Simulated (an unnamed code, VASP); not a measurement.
## MoS2: VASP beside the unnamed code

INCAR

```
ALGO = Normal
EDIFF = 1E-6
ENCUT = 520
GGA = CA
ISIF = 2
ISMEAR = -1
LASPH = T
LCHARG = F
LREAL = F
LWAVE = F
NBANDS = 20
NELM = 80
PREC = Accurate
SIGMA = 0.1
```

Contents of KPOINTS:

```
k-points
0
Gamma
  11 11 11
```

POSCAR

```
MoS2
1.0
    1.5193592367      0.8772026063      5.8599036103
   -1.5193592367      0.8772026063      5.8599036103
    0.0000000000     -1.7544052126      5.8599036103
Mo S
1 2
Direct
    0.0000000000      0.0000000000      0.0000000000
    0.7500000000      0.7500000000      0.7500000000
    0.2500000000      0.2500000000      0.2500000000
```

Input for the unnamed code:

```yaml
crystal:
  lattice:
    - [1.5193592366746087, 0.877202606307369, 5.859903610335871]
    - [-1.5193592366746087, 0.877202606307369, 5.859903610335871]
    - [0.0, -1.754405212614738, 5.859903610335871]
  atoms:
    - { symbol: Mo, position: [0.0, 0.0, 0.0] }
    - { symbol: S, position: [0.75, 0.75, 0.75] }
    - { symbol: S, position: [0.25, 0.25, 0.25] }
basis:
  ecutwfc: 450.0
kpoints:
  mp_grid:
    grid: [11, 11, 11]
hamiltonian:
  xc: lda
scf:
  occupations:
    method: fermi_dirac
output:
  stress: true
```

Alike in both runs: task single point; functional LDA; k mesh 11 × 11 × 11; no spin polarisation.

|  | VASP | unnamed code |
| --- | --- | --- |
| version | VASP 6.6.1 | unnamed code |
| potentials or method | VASP PAW LDA potentials, release 64 (Mo_sv, S), cutoff 520 eV | plane waves, PAW |
| occupations | fermi-dirac, width 0.1 eV | fermi-dirac |
| valence electrons in the cell | 26 | 26 |

The unnamed code gave:

```
pressure (GPa)                                                : 25.9
traceless stress, the component that is largest in VASP (GPa) : 5.67
```

Problem. What did VASP give for the same quantities?

Solution. Pressure (GPa): 26.0; traceless stress, the component that is largest in VASP (GPa): 5.68.

LDA's correlation is that of Perdew and Zunger in VASP and of Perdew and Wang (1992) in the unnamed code.
